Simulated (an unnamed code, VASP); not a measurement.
# In2O3: VASP beside the unnamed code

```
In O
1.0
     2.78762    1.60943    4.91903
    -2.78762    1.60943    4.91903
     0.00000   -3.21886    4.91903
In O
4 6
Direct
  0.64280 0.64280 0.64280
  0.85720 0.85720 0.85720
  0.35720 0.35720 0.35720
  0.14280 0.14280 0.14280
  0.04657 0.75000 0.45343
  0.75000 0.45343 0.04657
  0.45343 0.04657 0.75000
  0.95343 0.25000 0.54657
  0.54657 0.95343 0.25000
  0.25000 0.54657 0.95343
```

Alike in both runs: functional PBE; k mesh 6 × 6 × 6; occupations gaussian, width 0.02 eV; no spin polarisation.

The unnamed code relaxed the structure, and its values are those at the end. VASP's run is a single point on that final structure, the one shown.

|  | VASP | unnamed code |
| --- | --- | --- |
| version | VASP 6.6.1 | unnamed code |
| potentials or method | VASP PAW PBE potentials, release 64 (In_d, O) | scalar-relativistic, plane waves, PAW |
| plane-wave cutoff (eV) | 520 | 420 |
| valence electrons in the cell | 88 | 88 |

```tsv
	VASP	unnamed code	unnamed code less VASP
gap on the k mesh at the Fermi level (eV)	0.96	0.97	+0.007
least direct gap on the mesh (eV)	1.04	1.04	+0.007
pressure (GPa)	0.4	0.0	-0.39
rms of the force components (eV/Å)	0.007	0.001	-0.0065
```

The functional is the same, so the differences come from potentials, cutoffs and numerics.

Time and hardware:

|  | VASP | unnamed code |
| --- | --- | --- |
| wall time | not given | 14 s |
| run on | 1 core | 8 threads |
| processor | AMD EPYC 9R14 (Zen 4) | Arm Neoverse V2 |
| launch command | `mpirun -np 1 vasp_std > vasp.out` | `dft run input.yaml --threads 8 --pin off --max-ram 16384MiB --backend cpu --events-out ev --progress --plain --runs-dir out` |

Each time is that of a single run on a host shared with other jobs, which can slow it. The unnamed code's time covers its whole relaxation, of 8 steps. The unnamed code was a development build.
